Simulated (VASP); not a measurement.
# Mo3W (P1) in VASP: relaxation of cell and atoms with PBE

Aim: the relaxation of cell and atoms of Mo3W with PBE.

Everything below comes from runs of VASP 6.6.1. Logs are shortened: lines on timing, memory, paths and dates and some standing lists are left out, and cuts for length are marked.

## 1. The cell of the first run

The typed cell holds 8 atoms: a = 4.586 Å, b = 4.497 Å, c = 7.696 Å, α = 73.68°, β = 75.62°, γ = 59.41°.

## 2. Relaxation of cell and atoms, PBE

Contents of INCAR:

```
SYSTEM = Mo3W
PREC = Accurate
ENCUT = 500
EDIFF = 1E-7
ISMEAR = 0
SIGMA = 0.2
LREAL = .False.
LASPH = .True.
NELM = 120
ALGO = Normal
ISIF = 3
LWAVE = .False.
LCHARG = .False.
GGA = PE
IBRION = 2
NSW = 80
EDIFFG = -0.025
GGA_COMPAT = .False.
NELMIN = 4
KPAR = 4
```

Contents of KPOINTS:

```
regular mesh
0
Gamma
  6 6 6
  0 0 0
```

Contents of POSCAR:

```
Mo3W
1.0
    0.0661854808      3.1731627736      3.3109198760
    3.1795060863      3.1797525484      0.0595957060
   -3.1141882457      6.2345915501     -3.2653713598
Mo W
6 2
Direct
    0.1172597566      0.1372382800      0.6126829682
    0.6269670714      0.6171084547      0.1241564873
    0.3719058867      0.3874404532      0.8612873627
    0.8948404523      0.8456800825      0.3783949880
   -0.0043287561      0.0064559397      0.0139019572
    0.5072943749      0.4879617171      0.4955677814
    0.7339768555      0.7679353041      0.7505619127
    0.2520843587      0.2501797687      0.2634465425
```

Potentials or basis: VASP PAW PBE potentials, release 64 (Mo_sv, W_sv).

Run with:

```console
$ cat potpaw_PBE.64/Mo_sv/POTCAR potpaw_PBE.64/W_sv/POTCAR > POTCAR
$ mpirun -np 4 vasp_std > vasp.out
```

OUTCAR:

```text
SYSTEM = Mo3W
   PREC = Accurate
   ENCUT = 500
   EDIFF = 1E-7
   ISMEAR = 0
   LREAL = .False.
   LASPH = .True.
   NELM = 120
   ISIF = 3
   GGA = PE
   IBRION = 2
   NSW = 80
   EDIFFG = -0.025
   NELMIN = 4

 ion  position               nearest neighbor table
   1  0.117  0.137  0.613-   8 2.57   6 2.66   7 2.76   6 2.79   6 2.81   7 2.82   7 2.83   5 2.94
                             4 2.97   4 3.10   3 3.14   3 3.15   3 3.26   4 3.33
   2  0.627  0.617  0.124-   5 2.64   5 2.72   6 2.72   7 2.74   8 2.79   8 2.79   8 2.83   5 2.85
                             4 3.16   3 3.18   4 3.23   4 3.24   3 3.25   3 3.31
   3  0.372  0.387  0.861-   7 2.68   6 2.69   7 2.75   7 2.79   5 2.84   5 2.84   5 2.86   8 2.95
                             1 3.14   1 3.15   2 3.18   2 3.25   1 3.26   2 3.31
   4  0.895  0.846  0.378-   8 2.60   6 2.67   5 2.68   7 2.74   8 2.78   6 2.79   6 2.80   8 2.86
                             1 2.97   1 3.10   2 3.16   2 3.23   2 3.24   1 3.33
   5  0.996  0.006  0.014-   2 2.64   4 2.68   2 2.72   3 2.84   3 2.84   2 2.85   3 2.86   1 2.94
                             8 3.14   8 3.16   7 3.22   7 3.23   8 3.26   7 3.29
   6  0.507  0.488  0.496-   1 2.66   4 2.67   3 2.69   2 2.72   4 2.79   1 2.79   4 2.80   1 2.81
                             8 3.02   7 3.07   8 3.13   7 3.20   8 3.21   7 3.38
   7  0.734  0.768  0.751-   3 2.68   2 2.74   4 2.74   3 2.75   1 2.76   3 2.79   1 2.82   1 2.83
                             6 3.07   6 3.20   5 3.22   5 3.23   5 3.29   6 3.38
   8  0.252  0.250  0.263-   1 2.57   4 2.60   4 2.78   2 2.79   2 2.79   2 2.83   4 2.86   3 2.95
                             6 3.02   6 3.13   5 3.14   5 3.16   6 3.21   5 3.26

  LATTYP: Found a triclinic cell.
 ALAT       =     4.5864510170
 B/A-ratio  =     0.9805119018
 C/A-ratio  =     1.9203055268
 COS(alpha) =     0.0000571880
 COS(beta)  =     0.4778797076
 COS(gamma) =     0.5089612447

  Lattice vectors:

 A1 = (   0.0661854808,   3.1731627736,   3.3109198760)
 A2 = (   3.1795060863,   3.1797525484,   0.0595957060)
 A3 = (  -6.2275088512,   6.2280017753,  -0.0140471898)

Analysis of symmetry for initial positions (statically):
=====================================================================
 Subroutine PRICEL returns:
 Original cell was already a primitive cell.

 Routine SETGRP: Setting up the symmetry group for a
 triclinic supercell.

 Subroutine GETGRP returns: Found  1 space group operations
 (whereof  1 operations were pure point group operations)
 out of a pool of  2 trial point group operations.

The static configuration has the point symmetry C_1 .

Analysis of symmetry for dynamics (positions and initial velocities):
=====================================================================
 Subroutine PRICEL returns:
 Original cell was already a primitive cell.

 Routine SETGRP: Setting up the symmetry group for a
 triclinic supercell.

 Subroutine GETGRP returns: Found  1 space group operations
 (whereof  1 operations were pure point group operations)
 out of a pool of  2 trial point group operations.

The dynamic configuration has the point symmetry C_1 .

 Subroutine INISYM returns: Found  1 space group operations
 (whereof  1 operations are pure point group operations),
 and found     1 'primitive' translations

----------------------------------------------------------------------------------------

                                     Primitive cell

  volume of cell :     130.0619

  direct lattice vectors                    reciprocal lattice vectors
     0.066185481  3.173162774  3.310919876    -0.082688534  0.078398639  0.228547100
     3.179506086  3.179752548  0.059595706     0.238377175  0.077614641 -0.079150510
    -3.114188246  6.234591550 -3.265371360    -0.079491374  0.080908749 -0.075953350

  length of vectors
     4.586451017  4.497069809  7.696164652     0.255377206  0.262892589  0.136506467

  position of ions in fractional coordinates (direct lattice)
     0.117259757  0.137238280  0.612682968
     0.626967071  0.617108455  0.124156487
     0.371905887  0.387440453  0.861287363
     0.894840452  0.845680083  0.378394988
     0.995671244  0.006455940  0.013901957
     0.507294375  0.487961717  0.495567781
     0.733976856  0.767935304  0.750561913
     0.252084359  0.250179769  0.263446542

  ion indices of the primitive-cell ions
   primitive index   ion index
                 1           1
                 2           2
[... 23 lines left out ...]
     0.042562868  0.043815431  0.022751078

  Shift w.r.t. Gamma in fractional coordinates (k-lattice)
     0.000000000  0.000000000  0.000000000

 Subroutine IBZKPT returns following result:
 ===========================================

 Found    112 irreducible k-points:

 Following reciprocal coordinates:
            Coordinates               Weight
  0.000000  0.000000  0.000000      1.000000
  0.166667  0.000000 -0.000000      2.000000
  0.333333  0.000000  0.000000      2.000000
  0.500000  0.000000  0.000000      1.000000
  0.000000  0.166667 -0.000000      2.000000
  0.166667  0.166667 -0.000000      2.000000
[... 16 lines left out ...]
  0.333333  0.000000  0.166667      2.000000
  0.500000  0.000000  0.166667      2.000000
 [... further k-points ...]
   k-points           NKPTS =    112   k-points in BZ     NKDIM =    112   number of bands    NBANDS=     67
   number of dos      NEDOS =    301   number of ions     NIONS =      8
   total plane-waves  NPLWV =  72576
   dimension x,y,z NGX =    36 NGY =   36 NGZ =   56
   dimension x,y,z NGXF=    72 NGYF=   72 NGZF=  112
   ions per type =               6   2
   NGX,Y,Z   is equivalent  to a cutoff of  13.05, 13.31, 12.10 a.u.
   NGXF,Y,Z  is equivalent  to a cutoff of  26.10, 26.62, 24.19 a.u.
 SYSTEM =  Mo3W
   PREC   = accura    normal or accurate (medium, high low for compatibility)
   ISTART =      0    job   : 0-new  1-cont  2-samecut
   ICHARG =      2    charge: 1-file 2-atom 10-const
   ISPIN  =      1    spin polarized calculation?
   LNONCOLLINEAR =      F non collinear calculations
   LSORBIT =      F    spin-orbit coupling
   LASPH  =      T    aspherical Exc in radial PAW
   ENCUT  =  500.0 eV  36.75 Ry    6.06 a.u.   8.36  8.20 14.03*2*pi/ulx,y,z
   NELM   =    120;   NELMIN=  4; NELMDL= -5     # of ELM steps
   EDIFF  = 0.1E-06   stopping-criterion for ELM
   LREAL  =      F    real-space projection
   EDIFFG = -.3E-01   stopping-criterion for IOM
   NSW    =     80    number of steps for IOM
   IBRION =      2    ionic relax: 0-MD 1-quasi-New 2-CG
   NFREE  =      1    steps in history (QN), initial steepest desc. (CG)
   ISIF   =      3    stress and relaxation
   ISYM   =      2    0-nonsym 1-usesym 2-fastsym
   POTIM  = 0.5000    time-step for ionic-motion
   TEBEG  =    0.0;   TEEND  =   0.0 temperature during run
   PSTRESS=    0.0 pullay stress
   NELECT =     112.0000    total number of electrons
   NUPDOWN=      -1.0000    fix difference up-down
   EMIN   =  10.00;   EMAX   =-10.00  energy-range for DOS
   EFERMI =   0.00;   METHOD = LEGACY
   ISMEAR =     0;   SIGMA  =   0.20  broadening in eV -4-tet -1-fermi 0-gaus
   EFERMI_NEDOS =   21; number of points for ismear=-14 and -15
   IALGO  =     38    algorithm
   IMIX   =      4    mixing-type and parameters
     AMIX     =   0.40;   BMIX     =  1.00
     AMIX_MAG =   1.60;   BMIX_MAG =  1.00
  volume/ion in A,a.u.               =      16.26       109.71
  Fermi-wavevector in a.u.,A,eV,Ry     =   1.557510  2.943267 33.005516  2.425837
  Thomas-Fermi vector in A             =   2.661150
   LORBIT       =      0    0 simple, 1 ext, 2 COOP (PROOUT), +10 PAW based schemes
   GGA     = PE    functional components
   LHFCALC =     F    Hartree Fock is set to
   AEXX    =    0.0000 exact exchange contribution
   IVDW    =     0    specifies the selected vdW correction
   LEPSILON=     F    determine dielectric tensor
   LRPA    =     F    only Hartree local field effects (RPA)
 conjugate gradient relaxation of ions
 non-spin polarized calculation
 Gauss-broadening in eV      SIGMA  =   0.20
  energy-cutoff  :      500.00
  volume of cell :      130.06
 maximum number of plane-waves:      3318
 NGX is ok and might be reduce to    36

--------------------------------------- Ionic step        1  -------------------------------------------

 number of electron     112.0000006 magnetization

 Free energy of the ion-electron system (eV)
  ---------------------------------------------------
  ext. energy  EPLUGINS =         0.00000000
  ---------------------------------------------------
  free energy    TOTEN  =       -90.89458806 eV

  energy without entropy =      -90.79011843  energy(sigma->0) =      -90.84235325

------------------------ aborting loop because EDIFF is reached ----------------------------------------

  FORCE on cell =-STRESS in cart. coord.  units (eV):
  Direction    XX          YY          ZZ          XY          YZ          ZX
  --------------------------------------------------------------------------------------
  -------------------------------------------------------------------------------------
  Total        0.6365026      0.2784297     -9.0976841     -1.7421381     -1.4970790     -1.1856238
  in kB        7.8408058      3.4298573   -112.0705096    -21.4606599    -18.4418804    -14.6051958
  external PRESSURE =     -33.5999488 kB  Pullay stress =       0.0000000 kB
[... 107 lines left out ...]
  FREE ENERGIE OF THE ION-ELECTRON SYSTEM (eV)
  ---------------------------------------------------
  free  energy   TOTEN  =       -91.4454774524 eV

  energy  without entropy=      -91.3590514934  energy(sigma->0) =      -91.40226447

[... ionic steps 4 to 9 ...]

--------------------------------------- Ionic step       10  -------------------------------------------

 number of electron     112.0000011 magnetization

------------------------ aborting loop because EDIFF is reached ----------------------------------------
[... 79 lines left out ...]
--------------------------------------- Ionic step       12  -------------------------------------------

 number of electron     112.0000013 magnetization

 Free energy of the ion-electron system (eV)
  ---------------------------------------------------
  ext. energy  EPLUGINS =         0.00000000
  ---------------------------------------------------
  free energy    TOTEN  =       -91.59604922 eV

  energy without entropy =      -91.50576518  energy(sigma->0) =      -91.55090720

 E-fermi :  12.1079     XC(G=0): -13.3790

 val. band max:       12.1050222346   @ k =   0.5000   0.3333  -0.0000
 cond. band min:      12.1461401064   @ k =   0.3333   0.0000   0.0000
 fundamental gap:      0.0411178719
 Fermi energy:        12.1078655704

 k-point     1 :       0.0000    0.0000    0.0000
  band No.  band energies     occupation
      1     -61.9918      2.00000
      2     -61.9914      2.00000
      3     -49.1389      2.00000
      4     -49.0702      2.00000
      5     -48.8968      2.00000
      6     -48.8678      2.00000
[... 1669 lines left out ...]
     66      14.2733      0.00000
     67      14.3037      0.00000

 [... further k-points ...]
[... 5 lines left out ...]
  --------------------------------------------------------------------------------------
  -------------------------------------------------------------------------------------
  Total       -0.0056523     -0.0187646      0.0418276     -0.0140676     -0.0159515     -0.0112707
  in kB       -0.0712061     -0.2363900      0.5269297     -0.1772189     -0.2009519     -0.1419840
  external PRESSURE =       0.0731112 kB  Pullay stress =       0.0000000 kB
[... 23 lines left out ...]
  FREE ENERGIE OF THE ION-ELECTRON SYSTEM (eV)
  ---------------------------------------------------
  free  energy   TOTEN  =       -91.5960492206 eV

  energy  without entropy=      -91.5057651759  energy(sigma->0) =      -91.55090720

 reached required accuracy - stopping structural energy minimisation
```

Run time: 66 min. Hardware: 4 MPI ranks of Oxide Virtual Turin-like, shared host; peak memory 0.74 GiB.

Results:

```yaml
Free_energy: -91.5960 eV
Relaxed_volume: 15.90 Å³/atom
Relaxed_cell: a = 4.477 Å, b = 4.477 Å, c = 7.770 Å, α = 73.26°, β = 73.25°, γ = 59.99°
Space_group_after_relaxing_to_0.1_Å: Fm-3m (No. 225)
Energy_gained_by_relaxing: 87.7 meV/atom
Ionic_steps: 12
Pressure_after_relaxing: 0.0 GPa
Largest_force_after_relaxing: 0.019 eV/Å
Band_gap_on_the_k_mesh: zero (bands 56 and 57 overlap by 0.36 eV)
```

Forces on the atoms (eV/Å):
```
Mo  -0.011 -0.005  0.004
Mo   0.002 -0.002  0.001
Mo   0.000 -0.006  0.013
Mo   0.014 -0.002 -0.006
Mo  -0.013  0.011 -0.008
Mo   0.012  0.006  0.000
W   -0.005  0.004  0.000
W    0.002 -0.007 -0.004
```

Step by step:
```csv
step,energy change (eV),largest force (eV/Å),pressure (GPa),volume (Å³)
1,0.0000,1.8898,-3.36,130.06
2,-0.5193,0.7118,8.52,123.57
3,-0.5509,0.8214,5.87,124.72
4,-0.4750,0.5419,-9.63,132.33
5,-0.6553,0.4385,-1.37,127.90
6,-0.6948,0.2302,0.14,127.12
7,-0.6949,0.2341,0.23,127.08
8,-0.7000,0.0937,-0.38,127.36
9,-0.7003,0.0761,-0.58,127.46
10,-0.6990,0.0563,1.17,126.64
11,-0.7012,0.0510,0.09,127.14
12,-0.7015,0.0192,0.01,127.18
```

Final structure:
```
Mo W
1.0
     0.00104    3.16621    3.16518
     3.16607    3.16603   -0.00016
    -3.17555    6.34114   -3.17436
Mo W
6 2
Cartesian
  -1.5882 4.7551 -1.5888
  1.5823 4.7506 1.5813
  -1.5907 7.9236 -1.5919
  1.5792 7.9189 1.5796
  -3.1734 9.5065 -0.0087
  -0.0051 6.3361 -0.0045
  -0.0057 9.5047 -0.0073
  -0.0025 3.1687 -0.0017
```

Caveat: spin-orbit coupling is left out, which moves the levels of the heavy elements.

The gap in the log of VASP goes by the Fermi energy; the results here count the filled bands.